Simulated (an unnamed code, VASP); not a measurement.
**One calculation of GaSb, two programs**

```
Ga Sb
1.0
     0.00000    3.06588    3.06588
     3.06588    0.00000    3.06588
     3.06588    3.06588    0.00000
Ga Sb
1 1
Direct
  0.00000 0.00000 0.00000
  0.25000 0.25000 0.25000
```

Alike in both runs: task single point; functional r2SCAN; k mesh 6 × 6 × 6; occupations fermi-dirac, width 0.05 eV; no spin polarisation.

|  | VASP | unnamed code |
| --- | --- | --- |
| version | VASP 6.6.1 | unnamed code |
| potentials or method | VASP PAW PBE potentials, release 64 (Ga_d, Sb_d_GW) | plane waves |
| plane-wave cutoff (eV) | 550 | 500 |
| valence electrons in the cell | 28 | 28 |

|  | VASP | unnamed code | unnamed code less VASP |
| --- | --- | --- | --- |
| pressure (GPa) | 0.0 | 0.0 | 0.00 |

VASP's potentials were made for PBE, not for r2SCAN. With one functional, cell and mesh, what is left measures potentials, basis and numerics.

Spin-orbit coupling is off throughout.

How long it took:

- unnamed code: 2.6 s of wall time on 4 threads of an Arm Neoverse N1, started by `dft run input.yaml --threads 4 --pin off --max-ram 3686MiB --backend cpu --events-out ev --progress --plain --runs-dir out`.

Each run was timed once on a host shared with other jobs, which can slow it. A run may also have computed things that aren't shown. The unnamed code was a development build.
